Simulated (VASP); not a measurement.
Set up this calculation in VASP 6.6.1, as the native input.

```yaml
Task: single point
Functional: PBE
Potentials_or_basis: VASP PAW PBE potentials, release 64 (Ga_d, N)
Cutoff: 600 eV
k_mesh: 12 × 12 × 4
Occupations: gaussian, width 0.01 eV
Spin: no spin polarisation
Dipole_correction: no
Further_INCAR_settings: ALGO = Normal; EDIFF = 1e-06; NBANDS = 26
```

The structure of GaN lies in POSCAR:

```
GaN
1.0
    3.1799995473      0.0000000000      0.0000000000
   -1.5899997737      2.7539603920      0.0000000000
    0.0000000000      0.0000000000      5.1660000000
Ga N
2 2
Direct
    0.3333333333      0.6666666667     -0.0010352176
    0.6666666667      0.3333333333      0.4989647824
    0.3333333333      0.6666666667      0.3760352176
    0.6666666667      0.3333333333      0.8760352176
```

One way to write it, as run:

INCAR

```
SYSTEM = GaN
PREC     = Accurate       ! precision mode
ENCUT    = 600            ! plane-wave cutoff, eV
EDIFF    = 1E-6           ! SCF threshold, eV
ISMEAR   = 0              ! smearing method
SIGMA    = 0.01           ! smearing width, eV
LREAL    = .FALSE.        ! projectors in reciprocal space
LASPH    = .TRUE.         ! aspherical terms in the spheres
NELM     = 120            ! most SCF steps
ALGO     = Normal         ! electronic algorithm
ISIF     = 2              ! what is computed and relaxed
LWAVE    = .FALSE.        ! write WAVECAR
LCHARG   = .FALSE.        ! write CHGCAR
GGA      = PE             ! functional
NBANDS   = 26             ! bands
GGA_COMPAT= .FALSE.
```

KPOINTS

```
Automatic mesh
0
G
  12 12 4
  0 0 0
```

Potentials or basis: VASP PAW PBE potentials, release 64 (Ga_d, N).

Run with:

```bash
$ cat potpaw_PBE.64/Ga_d/POTCAR potpaw_PBE.64/N/POTCAR > POTCAR
$ mpirun -np 1 vasp_std > vasp.out
```

It gave:

```yaml
Pressure: 7.2 GPa
Band_gap_on_the_k_mesh: 1.99 eV
```

Caveat: the cell stands under pressure.

It took 57 s on 1 thread of Intel(R) Xeon(R) Processor (Emerald Rapids), on a shared host, peak memory 0.22 GiB.
